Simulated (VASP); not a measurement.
# Li4SiN2 (I422) in VASP: single point with PBE

Aim: the single point of Li4SiN2 with PBE.

Everything below comes from runs of VASP 6.6.1. Logs are shortened: lines on timing, memory, paths and dates and some standing lists are left out, and cuts for length are marked.

### Step 1. The cell of the first run

Symmetry: I422, No. 97, tetragonal system. Conventional cell: a = 4.565 Å, b = 4.565 Å, c = 6.784 Å, α = 90.00°, β = 90.00°, γ = 90.00°. Within 2.7 Å of Li (site symmetry 2) lie 4 N at 2.05 to 2.68 Å and 5 Li at 2.32 to 2.37 Å and 2 Si at 2.39 Å. Si (site symmetry 422) has 4 N at 2.28 Å and 8 Li at 2.39 Å within 3.0 Å. Within 2.7 Å of N (site symmetry 222) lie 8 Li at 2.05 to 2.68 Å and 2 Si at 2.28 Å.

The cell was generated, and may not be a known phase.

### Step 2. Single point, PBE

INCAR

```
PREC     = Accurate       # precision mode
ENCUT    = 750            # plane-wave cutoff, eV
EDIFF    = 1E-6           # SCF threshold, eV
ISMEAR   = 0              # smearing method
SIGMA    = 0.2            # smearing width, eV
LREAL    = F              # projectors in reciprocal space
LASPH    = T              # aspherical terms in the spheres
NELM     = 120            # most SCF steps
ALGO     = Normal         # electronic algorithm
ISIF     = 2              # what is computed and relaxed
LWAVE    = F              # write WAVECAR
LCHARG   = F              # write CHGCAR
GGA      = PE             # functional
NBANDS   = 22             # bands
GGA_COMPAT= F
```

KPOINTS

```
regular mesh
0
Gamma
  4 4 4
```

POSCAR

```
Li4SiN2
1.0
   -2.2826013160      2.2826013160      3.3921796506
    2.2826013160     -2.2826013160      3.3921796506
    2.2826013160      2.2826013160     -3.3921796506
Li Si N
4 1 2
Direct
    0.9294479043      0.4294479043      0.8588958086
    0.0705520957      0.9294479043      0.5000000000
    0.4294479043      0.5705520957      0.5000000000
    0.5705520957      0.0705520957      0.1411041914
    0.0000000000      0.0000000000      0.0000000000
    0.5000000000      0.0000000000      0.5000000000
    0.0000000000      0.5000000000      0.5000000000
```

Potentials or basis: VASP PAW PBE potentials, release 64 (Li_sv, Si, N).

On the command line:

```console
> cat potpaw_PBE.64/Li_sv/POTCAR potpaw_PBE.64/Si/POTCAR potpaw_PBE.64/N/POTCAR > POTCAR
> mpirun -np 1 vasp_std > vasp.out
```

OUTCAR:

```text
PREC = Accurate
   ENCUT = 750
   EDIFF = 1E-6
   ISMEAR = 0
   LREAL = F
   LASPH = T
   NELM = 120
   ISIF = 2
   GGA = PE

 ion  position               nearest neighbor table
   1  0.929  0.429  0.859-   6 2.05   7 2.05   4 2.32   3 2.37   2 2.37   2 2.37   3 2.37   5 2.39
                             5 2.39
   2  0.071  0.929  0.500-   6 2.05   7 2.05   3 2.32   4 2.37   1 2.37   1 2.37   4 2.37   5 2.39
                             5 2.39
   3  0.429  0.571  0.500-   6 2.05   7 2.05   2 2.32   4 2.37   1 2.37   4 2.37   1 2.37   5 2.39
                             5 2.39
   4  0.571  0.071  0.141-   7 2.05   6 2.05   1 2.32   3 2.37   2 2.37   2 2.37   3 2.37   5 2.39
                             5 2.39
   5  0.000  0.000  0.000-   6 2.28   7 2.28   7 2.28   6 2.28   1 2.39   4 2.39   2 2.39   2 2.39
                             3 2.39   3 2.39   1 2.39   4 2.39
   6  0.500  0.000  0.500-   1 2.05   2 2.05   3 2.05   4 2.05   5 2.28   5 2.28
   7  0.000  0.500  0.500-   4 2.05   3 2.05   2 2.05   1 2.05   5 2.28   5 2.28

  LATTYP: Found a body centered tetragonal cell.
 ALAT       =     4.5652026320
 C/A-ratio  =     1.4861025562

  Lattice vectors:

 A1 = (  -2.2826013160,   2.2826013160,   3.3921796506)
 A2 = (   2.2826013160,  -2.2826013160,   3.3921796506)
 A3 = (   2.2826013160,   2.2826013160,  -3.3921796506)

Analysis of symmetry for initial positions (statically):
=====================================================================
 Subroutine PRICEL returns:
 Original cell was already a primitive cell.

 Routine SETGRP: Setting up the symmetry group for a
 body centered tetragonal supercell.

 Subroutine GETGRP returns: Found  8 space group operations
 (whereof  8 operations were pure point group operations)
 out of a pool of 16 trial point group operations.

The static configuration has the point symmetry D_4 .

Analysis of symmetry for dynamics (positions and initial velocities):
=====================================================================
 Subroutine PRICEL returns:
 Original cell was already a primitive cell.

 Routine SETGRP: Setting up the symmetry group for a
 body centered tetragonal supercell.

 Subroutine GETGRP returns: Found  8 space group operations
 (whereof  8 operations were pure point group operations)
 out of a pool of 16 trial point group operations.

The dynamic configuration has the point symmetry D_4 .

 Subroutine INISYM returns: Found  8 space group operations
 (whereof  8 operations are pure point group operations),
 and found     1 'primitive' translations

----------------------------------------------------------------------------------------

                                     Primitive cell

  volume of cell :      70.6967

  direct lattice vectors                    reciprocal lattice vectors
    -2.282601316  2.282601316  3.392179651     0.000000000  0.219048327  0.147397854
     2.282601316 -2.282601316  3.392179651     0.219048327  0.000000000  0.147397854
     2.282601316  2.282601316 -3.392179651     0.219048327  0.219048327  0.000000000

  length of vectors
     4.682672348  4.682672348  4.682672348     0.264023289  0.264023289  0.309781115

  position of ions in fractional coordinates (direct lattice)
     0.929447904  0.429447904  0.858895809
     0.070552096  0.929447904  0.500000000
     0.429447904  0.570552096  0.500000000
     0.570552096  0.070552096  0.141104191
     0.000000000  0.000000000  0.000000000
     0.500000000  0.000000000  0.500000000
     0.000000000  0.500000000  0.500000000

  ion indices of the primitive-cell ions
   primitive index   ion index
                 1           1
                 2           2
                 3           3
                 4           4
                 5           5
                 6           6
                 7           7

----------------------------------------------------------------------------------------

 KPOINTS: regular mesh

Automatic generation of k-mesh.
 Grid dimensions read from file:
 generate k-points for:    4    4    4

 Generating k-lattice:

  Cartesian coordinates                     Fractional coordinates (reciprocal lattice)
     0.000000000  0.054762082  0.036849463     0.250000000  0.000000000  0.000000000
     0.054762082  0.000000000  0.036849463     0.000000000  0.250000000  0.000000000
     0.054762082  0.054762082  0.000000000     0.000000000  0.000000000  0.250000000

  Length of vectors
     0.066005822  0.066005822  0.077445279

  Shift w.r.t. Gamma in fractional coordinates (k-lattice)
     0.000000000  0.000000000  0.000000000

 Subroutine IBZKPT returns following result:
 ===========================================

 Found     13 irreducible k-points:

 Following reciprocal coordinates:
            Coordinates               Weight
  0.000000  0.000000  0.000000      1.000000
  0.250000  0.000000  0.000000      8.000000
  0.500000  0.000000  0.000000      4.000000
  0.250000  0.250000  0.000000      8.000000
  0.500000  0.250000  0.000000     16.000000
 -0.250000  0.250000  0.000000      4.000000
  0.500000  0.500000  0.000000      2.000000
  0.250000  0.250000  0.250000      2.000000
 -0.250000  0.250000  0.250000      4.000000
  0.500000  0.500000  0.250000      4.000000
 -0.250000  0.500000  0.250000      8.000000
 -0.250000 -0.250000  0.250000      2.000000
  0.500000  0.500000  0.500000      1.000000
   k-points           NKPTS =     13   k-points in BZ     NKDIM =     13   number of bands    NBANDS=     22
   number of dos      NEDOS =    301   number of ions     NIONS =      7
   total plane-waves  NPLWV =  74088
   dimension x,y,z NGX =    42 NGY =   42 NGZ =   42
   dimension x,y,z NGXF=    84 NGYF=   84 NGZF=   84
   ions per type =               4   1   2
   NGX,Y,Z   is equivalent  to a cutoff of  14.91, 14.91, 14.91 a.u.
   NGXF,Y,Z  is equivalent  to a cutoff of  29.82, 29.82, 29.82 a.u.
 SYSTEM =  unknown system
   PREC   = accura    normal or accurate (medium, high low for compatibility)
   ISTART =      0    job   : 0-new  1-cont  2-samecut
   ICHARG =      2    charge: 1-file 2-atom 10-const
   ISPIN  =      1    spin polarized calculation?
   LNONCOLLINEAR =      F non collinear calculations
   LSORBIT =      F    spin-orbit coupling
   LASPH  =      T    aspherical Exc in radial PAW
   ENCUT  =  750.0 eV  55.12 Ry    7.42 a.u.  10.46 10.46 10.46*2*pi/ulx,y,z
   NELM   =    120;   NELMIN=  2; NELMDL= -5     # of ELM steps
   EDIFF  = 0.1E-05   stopping-criterion for ELM
   LREAL  =      F    real-space projection
   EDIFFG = 0.1E-04   stopping-criterion for IOM
   NSW    =      0    number of steps for IOM
   IBRION =     -1    ionic relax: 0-MD 1-quasi-New 2-CG
   NFREE  =      0    steps in history (QN), initial steepest desc. (CG)
   ISIF   =      2    stress and relaxation
   ISYM   =      2    0-nonsym 1-usesym 2-fastsym
   POTIM  = 0.5000    time-step for ionic-motion
   TEBEG  =    0.0;   TEEND  =   0.0 temperature during run
   PSTRESS=    0.0 pullay stress
   NELECT =      26.0000    total number of electrons
   NUPDOWN=      -1.0000    fix difference up-down
   EMIN   =  10.00;   EMAX   =-10.00  energy-range for DOS
   EFERMI =   0.00;   METHOD = LEGACY
   ISMEAR =     0;   SIGMA  =   0.20  broadening in eV -4-tet -1-fermi 0-gaus
   EFERMI_NEDOS =   21; number of points for ismear=-14 and -15
   IALGO  =     38    algorithm
   IMIX   =      4    mixing-type and parameters
     AMIX     =   0.40;   BMIX     =  1.00
     AMIX_MAG =   1.60;   BMIX_MAG =  1.00
  volume/ion in A,a.u.               =      10.10        68.15
  Fermi-wavevector in a.u.,A,eV,Ry     =   1.172914  2.216487 18.717916  1.375728
  Thomas-Fermi vector in A             =   2.309336
   LORBIT       =      0    0 simple, 1 ext, 2 COOP (PROOUT), +10 PAW based schemes
   GGA     = PE    functional components
   LHFCALC =     F    Hartree Fock is set to
   AEXX    =    0.0000 exact exchange contribution
   IVDW    =     0    specifies the selected vdW correction
   LEPSILON=     F    determine dielectric tensor
   LRPA    =     F    only Hartree local field effects (RPA)
 non-spin polarized calculation
 Gauss-broadening in eV      SIGMA  =   0.20
  energy-cutoff  :      750.00
  volume of cell :       70.70
 maximum number of plane-waves:      3326
 NGX is ok and might be reduce to    42

 number of electron      25.9999991 magnetization

 Free energy of the ion-electron system (eV)
  ---------------------------------------------------
  ext. energy  EPLUGINS =         0.00000000
  ---------------------------------------------------
  free energy    TOTEN  =       -28.49021460 eV

  energy without entropy =      -28.43033157  energy(sigma->0) =      -28.46027309

 E-fermi :   3.9034     XC(G=0):  -9.8412

 val. band max:        3.8258038369   @ k =   0.0000   0.0000   0.0000
 cond. band min:       3.9202753953   @ k =   0.5000   0.5000   0.2500
 fundamental gap:      0.0944715584
 Fermi energy:         3.9033770091

 k-point     1 :       0.0000    0.0000    0.0000
  band No.  band energies     occupation
      1     -41.2294      2.00000
      2     -41.0854      2.00000
      3     -41.0854      2.00000
      4     -41.0562      2.00000
      5      -9.8352      2.00000
      6      -8.2004      2.00000
[... 14 lines left out ...]
     21      12.6136      0.00000
     22      12.7773      0.00000

 k-point     2 :       0.2500    0.0000    0.0000
  band No.  band energies     occupation
      1     -41.2108      2.00000
      2     -41.1128      2.00000
      3     -41.0786      2.00000
      4     -41.0541      2.00000
      5      -9.6270      2.00000
      6      -8.4515      2.00000
[... 14 lines left out ...]
     21      12.2316      0.00000
     22      13.4461      0.00000
[... 248 lines left out ...]
     21      11.7102      0.00000
     22      13.2859      0.00000

 k-point    13 :       0.5000    0.5000    0.5000
  band No.  band energies     occupation
      1     -41.2250      2.00000
      2     -41.0870      2.00000
      3     -41.0870      2.00000
      4     -41.0564      2.00000
      5      -9.7682      2.00000
      6      -8.4564      2.00000
[... 14 lines left out ...]
     21      11.7647      0.00000
     22      13.8495      0.00000

------------------------ aborting loop because EDIFF is reached ----------------------------------------

  FORCE on cell =-STRESS in cart. coord.  units (eV):
  Direction    XX          YY          ZZ          XY          YZ          ZX
  --------------------------------------------------------------------------------------
  -------------------------------------------------------------------------------------
  Total       -0.0674385     -0.0674385     -0.0445455      0.0000000     -0.0000000      0.0000000
  in kB       -1.5283393     -1.5283393     -1.0095217      0.0000000     -0.0000000      0.0000000
  external PRESSURE =      -1.3554001 kB  Pullay stress =       0.0000000 kB

 VOLUME and BASIS-vectors are now :
 -----------------------------------------------------------------------------
  energy-cutoff  :      750.00
  volume of cell :       70.70
      direct lattice vectors                 reciprocal lattice vectors
    -2.282601316  2.282601316  3.392179651     0.000000000  0.219048327  0.147397854
     2.282601316 -2.282601316  3.392179651     0.219048327  0.000000000  0.147397854
     2.282601316  2.282601316 -3.392179651     0.219048327  0.219048327  0.000000000

 POSITION                                       TOTAL-FORCE (eV/Angst)
 -----------------------------------------------------------------------------------
      0.81922      3.10182      1.69609        -0.009439     -0.009439     -0.000000
      3.10182     -0.81922      1.69609        -0.009439      0.009439      0.000000
      1.46339      0.81922      1.69609         0.009439     -0.009439      0.000000
     -0.81922      1.46339      1.69609         0.009439      0.009439      0.000000
      0.00000      0.00000      0.00000        -0.000000     -0.000000      0.000000
      0.00000      2.28260      0.00000        -0.000000     -0.000000      0.000000
      2.28260      0.00000      0.00000        -0.000000      0.000000      0.000000
 -----------------------------------------------------------------------------------
    total drift:                               -0.000000      0.000000      0.000000

  FREE ENERGIE OF THE ION-ELECTRON SYSTEM (eV)
  ---------------------------------------------------
  free  energy   TOTEN  =       -28.4902146006 eV

  energy  without entropy=      -28.4303315713  energy(sigma->0) =      -28.46027309
```

Run time: 60 s. Hardware: 1 thread of Intel Xeon 8481C, shared host; peak memory 0.26 GiB.

What came out:

| Item | Value |
| --- | --- |
| Free energy | -28.4902 eV |
| Pressure | -0.1 GPa |
| Largest force | 0.013 eV/Å |
| Band gap on the k mesh | zero (bands 13 and 14 overlap by 0.52 eV) |

Forces in eV/Å, atoms in the order of the input:
```
Li  -0.009 -0.009  0.000
Li  -0.009  0.009  0.000
Li   0.009 -0.009  0.000
Li   0.009  0.009  0.000
Si   0.000  0.000  0.000
N    0.000  0.000  0.000
N    0.000  0.000  0.000
```

Caveat: the k points lie up to 0.41 Å⁻¹ apart, too coarse for converged energies and pressures of a metal.

The gap in the log of VASP goes by the Fermi energy; the results here count the filled bands.